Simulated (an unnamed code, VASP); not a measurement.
BeCo in VASP and in the unnamed code

```
Be Co
1.0
     2.53795    0.00000    0.00000
     0.00000    2.53795    0.00000
     0.00000    0.00000    2.53795
Be Co
1 1
Cartesian
  0.0000 0.0000 0.0000
  1.2690 1.2690 1.2690
```

Alike in both runs: functional LDA; k mesh 16 × 16 × 16; occupations gaussian, width 0.1 eV; collinear spin.

The unnamed code relaxed the structure, and its values are those at the end. VASP's run is a single point on that final structure, the one shown.

```csv
,VASP,unnamed code
version,VASP 6.6.1,unnamed code
potentials or method,"VASP PAW LDA potentials, release 64 (Be, Co)","scalar-relativistic, plane waves, PAW"
plane-wave cutoff (eV),520,420
valence electrons in the cell,11,19
```

|  | VASP | unnamed code | unnamed code less VASP |
| --- | --- | --- | --- |
| gap on the k mesh at the Fermi level (eV) | none | none | - |
| pressure (GPa) | 0.3 | 0.0 | -0.33 |
| net moment per atom (μB) | 0.15 | 0.17 | +0.025 |
| size of the moment on the site where the two differ most (μB) | 0.31 | 0.36 | +0.048 |

LDA's correlation is that of Perdew and Zunger in VASP and of Perdew and Wang (1992) in the unnamed code. Site moments also hang on the region over which each program counts them. A gap of «none» marks a metal or a gap that the smearing closes. VASP's potentials hold 11 valence electrons a cell and the unnamed code's 19, so a difference there can come from the potentials and not from the codes.

Time and hardware:

|  | VASP | unnamed code |
| --- | --- | --- |
| wall time | not given | 62 s |
| run on | 1 core | 1 thread |
| processor | AMD EPYC 9R45 (Zen 5) | not recorded |
| launch command | `mpirun -np 1 vasp_std > vasp.out` | `dft run input.yaml --threads 1 --pin off --max-ram 2560MiB --backend cpu --events-out ev --progress --plain --runs-dir out` |

Each run was timed once on a shared host, so it is rough. The unnamed code's time covers its whole relaxation, of 7 steps. The unnamed code was a development build. These times show the scale of the cost.
